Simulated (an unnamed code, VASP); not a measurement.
One calculation of Se, two programs

```
Se
1.0
     4.52284    0.00000    0.00000
    -2.26142    3.91689    0.00000
     0.00000    0.00000    5.04462
Se
3
Direct
  0.21874 0.00000 0.33333
  0.00000 0.21874 0.66667
  0.78126 0.78126 0.00000
```

Alike in both runs: functional PBE; k mesh 9 × 9 × 8; occupations gaussian, width 0.02 eV; no spin polarisation.

The unnamed code relaxed the structure, and its values are those at the end. VASP's run is a single point on that final structure, the one shown.

```csv
,VASP,unnamed code
version,VASP 6.6.1,unnamed code
potentials or method,"VASP PAW PBE potentials, release 64 (Se)","scalar-relativistic, plane waves, PAW"
plane-wave cutoff (eV),520,420
valence electrons in the cell,18,48
```

|  | VASP | unnamed code | unnamed code less VASP |
| --- | --- | --- | --- |
| gap on the k mesh at the Fermi level (eV) | 1.03 | 1.04 | +0.011 |
| least direct gap on the mesh (eV) | 1.24 | 1.25 | +0.010 |
| pressure (GPa) | 0.1 | 0.0 | -0.10 |
| rms of the force components (eV/Å) | 0.016 | 0.000 | -0.0158 |

With one functional, cell and mesh, what is left measures potentials, basis and numerics. VASP's potentials hold 18 valence electrons a cell and the unnamed code's 48, so a difference there can come from the potentials and not from the codes.

How long it took:

- unnamed code: 139 s of wall time on 1 thread of an Arm Neoverse V2, started by `dft run input.yaml --threads 1 --pin off --max-ram 3072MiB --backend cpu --events-out ev --progress --plain --runs-dir out`.

Each run was timed once on a host shared with other jobs, which can slow it. The unnamed code's time covers its whole relaxation, of 7 steps. The unnamed code was a development build. These times show the scale of the cost.
